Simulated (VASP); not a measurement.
# Ir (Fm-3m) in VASP: a series of runs

Ir is run at these levels: r2SCAN; tasks: relaxation of cell and atoms, single point.

All numbers are computed with VASP 6.6.1; they aren't measurements. Logs are shortened: lines on timing, memory, paths and dates and some standing lists are left out, and cuts for length are marked.

### 1 The cell of the first run

Symmetry: Fm-3m, No. 225, cubic system. Conventional cell: a = 3.769 Å, b = 3.769 Å, c = 3.769 Å, α = 90.00°, β = 90.00°, γ = 90.00°. Within 3.5 Å of Ir (site symmetry m-3m) lie 12 Ir at 2.67 Å.

### 2 Relaxation of cell and atoms, r2SCAN

Input file POSCAR:

```
Ir
1.0
    0.0000000000      1.8844861695      1.8844861695
    1.8844861695      0.0000000000      1.8844861695
    1.8844861695      1.8844861695      0.0000000000
Ir
1
Direct
    0.0000000000      0.0000000000      0.0000000000
```

Input file INCAR.step1:

```
SYSTEM = Ir
PREC = Accurate
ENCUT = 550
ISMEAR = 0
SIGMA = 0.1
LREAL = .False.
LASPH = .True.
NELM = 120
GGA = PE
ALGO = Normal
EDIFF = 1E-5
LWAVE = .True.
LCHARG = .False.
GGA_COMPAT = .False.
IBRION = 2
ISIF = 3
EDIFFG = -0.005
NELMIN = 4
NSW = 100
```

Input file INCAR.step2:

```
SYSTEM = Ir
PREC = Accurate
ENCUT = 550
EDIFF = 1E-7
ISMEAR = 0
SIGMA = 0.1
LREAL = .False.
LASPH = .True.
NELM = 120
ALGO = Normal
ISIF = 3
LWAVE = .False.
LCHARG = .False.
METAGGA = R2SCAN
LMIXTAU = .True.
IBRION = 2
NSW = 80
EDIFFG = -0.05
ISTART = 1
GGA_COMPAT = .False.
NELMIN = 4
```

Input file KPOINTS:

```
Automatic mesh
0
Gamma
  10 10 10
  0 0 0
```

Potentials or basis: VASP PAW PBE potentials, release 64 (Ir_sv_GW).

On the command line:

```console
$ cat potpaw_PBE.64/Ir_sv_GW/POTCAR > POTCAR
$ cp INCAR.step1 INCAR
$ mpirun -np 1 vasp_std > vasp.out
$ cp INCAR.step2 INCAR
$ mpirun -np 1 vasp_std > vasp.out
```

OUTCAR:

```text
SYSTEM = Ir
   PREC = Accurate
   ENCUT = 550
   EDIFF = 1E-7
   ISMEAR = 0
   LREAL = .False.
   LASPH = .True.
   NELM = 120
   ISIF = 3
   METAGGA = R2SCAN
   IBRION = 2
   NSW = 80
   EDIFFG = -0.05
   ISTART = 1
   NELMIN = 4

 ion  position               nearest neighbor table
   1  0.000  0.000  0.000-

  LATTYP: Found a face centered cubic cell.
 ALAT       =     3.7689723390

  Lattice vectors:

 A1 = (   0.0000000000,   1.8844861695,   1.8844861695)
 A2 = (   1.8844861695,   0.0000000000,   1.8844861695)
 A3 = (   1.8844861695,   1.8844861695,   0.0000000000)

Analysis of symmetry for initial positions (statically):
=====================================================================
 Subroutine PRICEL returns:
 Original cell was already a primitive cell.

 Routine SETGRP: Setting up the symmetry group for a
 face centered cubic supercell.

 Subroutine GETGRP returns: Found 48 space group operations
 (whereof 48 operations were pure point group operations)
 out of a pool of 48 trial point group operations.

The static configuration has the point symmetry O_h .

Analysis of symmetry for dynamics (positions and initial velocities):
=====================================================================
 Subroutine PRICEL returns:
 Original cell was already a primitive cell.

 Routine SETGRP: Setting up the symmetry group for a
 face centered cubic supercell.

 Subroutine GETGRP returns: Found 48 space group operations
 (whereof 48 operations were pure point group operations)
 out of a pool of 48 trial point group operations.

The dynamic configuration has the point symmetry O_h .

 Subroutine INISYM returns: Found 48 space group operations
 (whereof 48 operations are pure point group operations),
 and found     1 'primitive' translations

----------------------------------------------------------------------------------------

                                     Primitive cell

  volume of cell :      13.3847

  direct lattice vectors                    reciprocal lattice vectors
     0.000000000  1.884486169  1.884486169    -0.265324314  0.265324314  0.265324314
     1.884486169  0.000000000  1.884486169     0.265324314 -0.265324314  0.265324314
     1.884486169  1.884486169  0.000000000     0.265324314  0.265324314 -0.265324314

  length of vectors
     2.665065899  2.665065899  2.665065899     0.459555192  0.459555192  0.459555192

  position of ions in fractional coordinates (direct lattice)
     0.000000000  0.000000000  0.000000000

  ion indices of the primitive-cell ions
   primitive index   ion index
                 1           1

----------------------------------------------------------------------------------------

 KPOINTS: Automatic mesh

Automatic generation of k-mesh.
 Grid dimensions read from file:
 generate k-points for:   10   10   10

 Generating k-lattice:

  Cartesian coordinates                     Fractional coordinates (reciprocal lattice)
    -0.026532431  0.026532431  0.026532431     0.100000000  0.000000000  0.000000000
     0.026532431 -0.026532431  0.026532431     0.000000000  0.100000000  0.000000000
     0.026532431  0.026532431 -0.026532431     0.000000000  0.000000000  0.100000000

  Length of vectors
     0.045955519  0.045955519  0.045955519

  Shift w.r.t. Gamma in fractional coordinates (k-lattice)
     0.000000000  0.000000000  0.000000000

 Subroutine IBZKPT returns following result:
 ===========================================

 Found     47 irreducible k-points:

 Following reciprocal coordinates:
            Coordinates               Weight
  0.000000  0.000000  0.000000      1.000000
  0.100000  0.000000  0.000000      8.000000
  0.200000  0.000000  0.000000      8.000000
  0.300000  0.000000  0.000000      8.000000
  0.400000  0.000000  0.000000      8.000000
  0.500000  0.000000  0.000000      4.000000
[... 16 lines left out ...]
  0.300000  0.300000  0.000000      6.000000
  0.400000  0.300000  0.000000     24.000000
 [... further k-points ...]
   k-points           NKPTS =     47   k-points in BZ     NKDIM =     47   number of bands    NBANDS=     12
   number of dos      NEDOS =    301   number of ions     NIONS =      1
   total plane-waves  NPLWV =   8000
   dimension x,y,z NGX =    20 NGY =   20 NGZ =   20
   dimension x,y,z NGXF=    40 NGYF=   40 NGZF=   40
   ions per type =               1
   NGX,Y,Z   is equivalent  to a cutoff of  12.48, 12.48, 12.48 a.u.
   NGXF,Y,Z  is equivalent  to a cutoff of  24.95, 24.95, 24.95 a.u.
 SYSTEM =  Ir
   PREC   = accura    normal or accurate (medium, high low for compatibility)
   ISTART =      1    job   : 0-new  1-cont  2-samecut
   ICHARG =      0    charge: 1-file 2-atom 10-const
   ISPIN  =      1    spin polarized calculation?
   LNONCOLLINEAR =      F non collinear calculations
   LSORBIT =      F    spin-orbit coupling
   LASPH  =      T    aspherical Exc in radial PAW
   ENCUT  =  550.0 eV  40.42 Ry    6.36 a.u.   5.10  5.10  5.10*2*pi/ulx,y,z
   NELM   =    120;   NELMIN=  4; NELMDL=  0     # of ELM steps
   EDIFF  = 0.1E-06   stopping-criterion for ELM
   LREAL  =      F    real-space projection
   EDIFFG = -.5E-01   stopping-criterion for IOM
   NSW    =     80    number of steps for IOM
   IBRION =      2    ionic relax: 0-MD 1-quasi-New 2-CG
   NFREE  =      1    steps in history (QN), initial steepest desc. (CG)
   ISIF   =      3    stress and relaxation
   ISYM   =      2    0-nonsym 1-usesym 2-fastsym
   POTIM  = 0.5000    time-step for ionic-motion
   TEBEG  =    0.0;   TEEND  =   0.0 temperature during run
   PSTRESS=    0.0 pullay stress
   NELECT =      17.0000    total number of electrons
   NUPDOWN=      -1.0000    fix difference up-down
   EMIN   =  10.00;   EMAX   =-10.00  energy-range for DOS
   EFERMI =   0.00;   METHOD = LEGACY
   ISMEAR =     0;   SIGMA  =   0.10  broadening in eV -4-tet -1-fermi 0-gaus
   EFERMI_NEDOS =   21; number of points for ismear=-14 and -15
   IALGO  =     38    algorithm
   IMIX   =      4    mixing-type and parameters
     AMIX     =   0.40;   BMIX     =  1.00
     AMIX_MAG =   1.60;   BMIX_MAG =  1.00
  volume/ion in A,a.u.               =      13.38        90.32
  Fermi-wavevector in a.u.,A,eV,Ry     =   1.772916  3.350326 42.766261  3.143232
  Thomas-Fermi vector in A             =   2.839213
   LORBIT       =      0    0 simple, 1 ext, 2 COOP (PROOUT), +10 PAW based schemes
   METAGGA = R2SCAN    functional components
   LHFCALC =     F    Hartree Fock is set to
   AEXX    =    0.0000 exact exchange contribution
   IVDW    =     0    specifies the selected vdW correction
   LEPSILON=     F    determine dielectric tensor
   LRPA    =     F    only Hartree local field effects (RPA)
 conjugate gradient relaxation of ions
 non-spin polarized calculation
 Gauss-broadening in eV      SIGMA  =   0.10
  energy-cutoff  :      550.00
  volume of cell :       13.38
 maximum number of plane-waves:       400
   NGX = 11   NGY = 11   NGZ = 11

--------------------------------------- Ionic step        1  -------------------------------------------

 number of electron      17.0000000 magnetization

 Free energy of the ion-electron system (eV)
  ---------------------------------------------------
  ext. energy  EPLUGINS =         0.00000000
  ---------------------------------------------------
  free energy    TOTEN  =       -52.85260440 eV

  energy without entropy =      -52.84823249  energy(sigma->0) =      -52.85041845

------------------------ aborting loop because EDIFF is reached ----------------------------------------

  FORCE on cell =-STRESS in cart. coord.  units (eV):
  Direction    XX          YY          ZZ          XY          YZ          ZX
  --------------------------------------------------------------------------------------
  -------------------------------------------------------------------------------------
  Total        1.9902287      1.9902287      1.9902287      0.0000000     -0.0000000      0.0000000
  in kB      238.2345347    238.2345347    238.2345347      0.0000000     -0.0000000      0.0000000
  external PRESSURE =     238.2345347 kB  Pullay stress =       0.0000000 kB

 VOLUME and BASIS-vectors are now :
 -----------------------------------------------------------------------------
  energy-cutoff  :      550.00
  volume of cell :       13.38
      direct lattice vectors                 reciprocal lattice vectors
     0.000000000  1.884486169  1.884486169    -0.265324314  0.265324314  0.265324314
     1.884486169  0.000000000  1.884486169     0.265324314 -0.265324314  0.265324314
     1.884486169  1.884486169  0.000000000     0.265324314  0.265324314 -0.265324314

 POSITION                                       TOTAL-FORCE (eV/Angst)
 -----------------------------------------------------------------------------------
      0.00000      0.00000      0.00000         0.000000      0.000000     -0.000000
 -----------------------------------------------------------------------------------
    total drift:                               -0.000000     -0.000000     -0.000000

  FREE ENERGIE OF THE ION-ELECTRON SYSTEM (eV)
  ---------------------------------------------------
  free  energy   TOTEN  =       -52.8526044018 eV

  energy  without entropy=      -52.8482324919  energy(sigma->0) =      -52.85041845

--------------------------------------- Ionic step        2  -------------------------------------------

 number of electron      17.0000001 magnetization

 E-fermi :   8.8437     XC(G=0): -14.3058

 val. band max:        8.7945764298   @ k =  -0.4000   0.5000   0.1000
 cond. band min:       8.8698502861   @ k =  -0.3000   0.3000   0.1000
 fundamental gap:      0.0752738563
 Fermi energy:         8.8436655764

 k-point     1 :       0.0000    0.0000    0.0000
  band No.  band energies     occupation
      1     -85.5951      2.00000
      2     -41.6151      2.00000
      3     -41.6151      2.00000
      4     -41.6151      2.00000
      5      -0.4388      2.00000
      6       5.9674      2.00000
      7       5.9674      2.00000
      8       5.9674      2.00000
      9       7.8327      2.00000
     10       7.8327      2.00000
     11      23.5215      0.00000
     12      28.1065      0.00000

 k-point     2 :       0.1000    0.0000    0.0000
  band No.  band energies     occupation
      1     -85.5924      2.00000
      2     -41.6511      2.00000
      3     -41.6202      2.00000
      4     -41.6202      2.00000
      5      -0.0703      2.00000
      6       5.8094      2.00000
      7       6.1038      2.00000
      8       6.1038      2.00000
      9       7.7668      2.00000
     10       7.7668      2.00000
     11      24.0509      0.00000
     12      26.4665      0.00000
[... 387 lines left out ...]
 POSITION                                       TOTAL-FORCE (eV/Angst)
 -----------------------------------------------------------------------------------
      0.00000      0.00000     -0.00000         0.000000     -0.000000      0.000000
 -----------------------------------------------------------------------------------
    total drift:                               -0.000000     -0.000000     -0.000000

  FREE ENERGIE OF THE ION-ELECTRON SYSTEM (eV)
  ---------------------------------------------------
  free  energy   TOTEN  =       -52.9030302784 eV

  energy  without entropy=      -52.8984880330  energy(sigma->0) =      -52.90075916

--------------------------------------- Ionic step        4  -------------------------------------------

 number of electron      17.0000000 magnetization

 Free energy of the ion-electron system (eV)
  ---------------------------------------------------
  ext. energy  EPLUGINS =         0.00000000
  ---------------------------------------------------
  free energy    TOTEN  =       -52.90357600 eV

  energy without entropy =      -52.89905098  energy(sigma->0) =      -52.90131349

 E-fermi :  12.7847     XC(G=0): -15.9137

 val. band max:       12.7345876786   @ k =   0.3000   0.3000   0.0000
 cond. band min:      12.7995033899   @ k =  -0.3000   0.3000   0.1000
 fundamental gap:      0.0649157113
 Fermi energy:        12.7846735524

 k-point     1 :       0.0000    0.0000    0.0000
  band No.  band energies     occupation
      1     -82.3389      2.00000
      2     -38.1464      2.00000
      3     -38.1464      2.00000
      4     -38.1464      2.00000
      5       1.1862      2.00000
      6       8.6983      2.00000
      7       8.6983      2.00000
      8       8.6983      2.00000
      9      11.4093      2.00000
     10      11.4093      2.00000
     11      26.9548      0.00000
     12      32.7807      0.00000

 k-point     2 :       0.1000    0.0000    0.0000
  band No.  band energies     occupation
      1     -82.3315      2.00000
      2     -38.2303      2.00000
      3     -38.1579      2.00000
      4     -38.1579      2.00000
      5       1.6463      2.00000
      6       8.4630      2.00000
      7       8.8854      2.00000
      8       8.8854      2.00000
      9      11.2972      2.00000
     10      11.2972      2.00000
     11      27.7334      0.00000
     12      31.0897      0.00000
[... 352 lines left out ...]
 POSITION                                       TOTAL-FORCE (eV/Angst)
 -----------------------------------------------------------------------------------
      0.00000      0.00000      0.00000        -0.000000      0.000000     -0.000000
 -----------------------------------------------------------------------------------
    total drift:                               -0.000000     -0.000000     -0.000000

  FREE ENERGIE OF THE ION-ELECTRON SYSTEM (eV)
  ---------------------------------------------------
  free  energy   TOTEN  =       -52.9035759980 eV

  energy  without entropy=      -52.8990509798  energy(sigma->0) =      -52.90131349

 reached required accuracy - stopping structural energy minimisation
```

Run time: 6.2 min. Hardware: 1 thread of AMD EPYC 7R43 (Zen 3), shared host; peak memory 0.11 GiB.

What came out:

| Quantity | Value |
| --- | --- |
| Free energy | -52.9036 eV |
| Relaxed volume | 14.12 Å³/atom |
| Relaxed cell | a = 2.713 Å, b = 2.713 Å, c = 2.713 Å, α = 60.00°, β = 60.00°, γ = 60.00° |
| Space group after relaxing (to 0.05 Å) | Fm-3m (No. 225) |
| Energy gained by relaxing | 51.0 meV/atom |
| Ionic steps | 4 |
| Pressure after relaxing | -0.2 GPa |

The path:
```csv
step,energy change (eV),largest force (eV/Å),pressure (GPa),volume (Å³)
1,0.0000,0.0000,23.82,13.38
2,0.6335,0.0000,-49.14,17.62
3,-0.0504,0.0000,-2.16,14.19
4,-0.0510,0.0000,-0.19,14.12
```

Final structure:
```
Ir
1.0
     0.00000    1.91821    1.91821
     1.91821    0.00000    1.91821
     1.91821    1.91821    0.00000
Ir
1
Cartesian
  0.0000 0.0000 0.0000
```

Caveat: the PAW data sets were made with another functional, which shifts forces and pressure a little; spin-orbit coupling is left out, which moves the levels of the heavy elements.

(Continued in part 2 of 2.)
